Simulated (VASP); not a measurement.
# Ti: single point with r2SCAN

Ti:

```
Ti
1.0
     0.00000    2.05515    1.95239
     2.05515    0.00000    1.95239
     2.05515    2.05515    0.00000
Ti
1
Direct
  0.00000 0.00000 0.00000
```

This cell differs from its parent crystal: strain +0.000 along x and y, -0.050 along z.

| Item | Value |
| --- | --- |
| Program | VASP 6.6.1 |
| Task | single point |
| Functional | r2SCAN |
| Potentials or basis | VASP PAW PBE potentials, release 64 (Ti_sv) |
| Cutoff | 520 eV |
| k mesh | 26 × 26 × 26 |
| Occupations | gaussian, width 0.15 eV |
| Spin | no spin polarisation |
| Dipole correction | no |
| Further INCAR settings | ALGO = Normal; EDIFF = 1e-06; NBANDS = 12 |

* Pressure: 6.7 GPa
* Band gap on the k mesh: zero (bands 6 and 7 overlap by 1.64 eV)

Stress tensor (GPa, compression positive):
```
6.09 0.00 0.00
0.00 6.09 0.00
0.00 0.00 7.78
```

Levels at points of the mesh, in eV from the Fermi level:
```
           k point  band 2  band 3  band 4  band 5  band 6  band 7  band 8  band 9  band 10  band 11
(0.00, 0.00, 0.00)  -33.68  -33.68  -33.68   -6.58    0.92    0.92    1.32    2.71     3.18    16.11
(0.50, 0.00, 0.00)  -34.51  -33.81  -33.76   -2.82    0.60    0.71    1.21    3.96     4.19     9.18
(0.50, 0.50, 0.00)  -34.45  -34.01  -34.01   -2.84   -2.04    3.82    4.13    4.34     4.34    12.28
(0.50, 0.00, 0.50)  -34.45  -33.98  -33.91   -2.84   -1.84    2.72    4.11    4.17     4.48    11.35
```

It took 7.5 min on 1 thread of Intel(R) Xeon(R) Platinum 8559C (Emerald Rapids), with other jobs on the host, peak memory 0.35 GiB.

Caveat: the cell differs from its parent crystal (strain +0.000 along x and y, -0.050 along z); the cell stands under pressure; the PAW data sets were made with another functional, which shifts forces and pressure a little.
